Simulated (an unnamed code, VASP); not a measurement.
One calculation of SnO, two programs

The input INCAR:

```
PREC = Accurate ; ENCUT = 520
EDIFF = 1E-6 ; ISMEAR = 0
SIGMA = 0.05 ; LREAL = F
LASPH = T ; NELM = 120
ALGO = Normal ; ISIF = 2
LWAVE = F ; LCHARG = F
LDIPOL = T ; IDIPOL = 3
DIPOL = 0.5 0.5 0.383 ; GGA = PE
IVDW = 12 ; NBANDS = 50
GGA_COMPAT = F ; NELMDL = -8
```

File KPOINTS:

```
regular mesh
0
Gamma
  7 7 1
```

File POSCAR:

```
SnO
1.0
    3.8201713480      0.0000000000      0.0000000000
    0.0000000000      3.8201713480      0.0000000000
    0.0000000000      0.0000000000     22.2260704682
Sn O
4 4
Direct
    0.5000000000      0.0000000000      0.2024649389
    0.0000000000      0.5000000000      0.3084892536
    0.1666666667      1.0000000000      0.4575332258
    0.6666666667      0.5000000000      0.5635588414
    0.0000000000      0.0000000000      0.2554963410
    0.5000000000      0.5000000000      0.2555771728
    0.6666666667      1.0000000000      0.5104495542
    0.1666666667      0.5000000000      0.5105301001
```

Input for the unnamed code:

```yaml
crystal:
  lattice:
    - [3.820171348, 0.0, 0.0]
    - [0.0, 3.820171348, 0.0]
    - [0.0, 0.0, 22.2260704682]
  atoms:
    - { symbol: Sn, position: [0.5, 0.0, 0.2024649389] }
    - { symbol: O, position: [0.0, 0.0, 0.255496341] }
    - { symbol: O, position: [0.5, 0.5, 0.2555771728] }
    - { symbol: Sn, position: [0.0, 0.5, 0.3084892536] }
    - { symbol: Sn, position: [0.1666666667, 1.0, 0.4575332258] }
    - { symbol: O, position: [0.6666666667, 1.0, 0.5104495542] }
    - { symbol: O, position: [0.1666666667, 0.5, 0.5105301001] }
    - { symbol: Sn, position: [0.6666666667, 0.5, 0.5635588414] }
basis:
  ecutwfc: 420
kpoints:
  mp_grid: { grid: [7, 7, 1] }
hamiltonian:
  xc: pbe
  pseudopotentials: { kind: paw, paw: { folder: soft_1 } }
  dispersion: d3bj
scf:
  occupations: { method: gaussian, width: 0.05 }
  n_extra_bands: 32
output:
  forces: true
  eigenvalues: true
efield:
  axis: 3
  dipole_correction: true
  ramp_width: 0.04
```

Alike in both runs: task single point; functional PBE; dispersion D3(BJ); k mesh 7 × 7 × 1; occupations gaussian, width 0.05 eV; no spin polarisation.

```csv
,VASP,unnamed code
version,VASP 6.6.1,unnamed code
potentials or method,"VASP PAW PBE potentials, release 64 (Sn_d, O)","scalar-relativistic, plane waves, PAW"
plane-wave cutoff (eV),520,420
valence electrons in the cell,80,80
```

The unnamed code gave:

- gap on the k mesh at the Fermi level (eV): 1.88
- rms of the force components (eV/Å): 0.032

Q: What did VASP give for the same quantities?

A: gap on the k mesh at the Fermi level (eV): 1.87; rms of the force components (eV/Å): 0.051.

Run times:

- unnamed code: 41 s of wall time on 1 thread of an Arm Neoverse V2, started by `dft run input.yaml --threads 1 --pin off --max-ram 3072MiB --backend cpu --events-out ev --progress --plain --runs-dir out`.

Each time is that of a single run on a shared host, so it is rough. A run may also have computed things that aren't shown. The unnamed code was a development build.
